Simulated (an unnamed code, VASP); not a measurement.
Two plane-wave programs on Ti

```
CELL_PARAMETERS angstrom
3.25179 0.00000 0.00000
0.00000 3.25179 0.00000
0.00000 0.00000 24.75537
ATOMIC_POSITIONS crystal
Ti 0.50000 0.50000 0.30296
Ti 0.00000 0.00000 0.36864
Ti 0.50000 0.50000 0.43432
Ti 0.00000 0.00000 0.50000
Ti 0.50000 0.50000 0.56568
Ti 0.00000 0.00000 0.63136
Ti 0.50000 0.50000 0.69704
```

Alike in both runs: task single point; functional r2SCAN; k mesh 5 × 5 × 1; occupations gaussian, width 0.1 eV; no spin polarisation.

```csv
,VASP,unnamed code
version,VASP 6.6.1,unnamed code
potentials or method,"VASP PAW PBE potentials, release 64 (Ti_sv)","scalar-relativistic, plane waves, PAW"
plane-wave cutoff (eV),520,500
valence electrons in the cell,84,84
```

|  | VASP | unnamed code | unnamed code less VASP |
| --- | --- | --- | --- |
| gap on the k mesh at the Fermi level (eV) | none | none | - |
| rms of the force components (eV/Å) | 0.216 | 0.224 | +0.0079 |

VASP's potentials were made for PBE, not for r2SCAN. Atom by atom the forces differ by 0.011 eV/Å (rms over components). A gap of «none» marks a metal or a gap that the smearing closes.

The k mesh is coarse, so the values compare programs but aren't converged.

How long it took:

|  | VASP | unnamed code |
| --- | --- | --- |
| wall time | not given | 7.5 s |
| run on | 1 core | 1 thread |
| processor | Intel Xeon 8259CL | AMD EPYC 9R45 (Zen 5) |
| launch command | `mpirun -np 1 vasp_std > vasp.out` | `dft run input.yaml --threads 1 --pin off --max-ram 2560MiB --backend cpu --events-out ev --progress --plain --runs-dir out` |

Each run was timed once on a host shared with other jobs, which can slow it. A time includes anything else that the run computed. The unnamed code was a development build. These times show the scale of the cost.
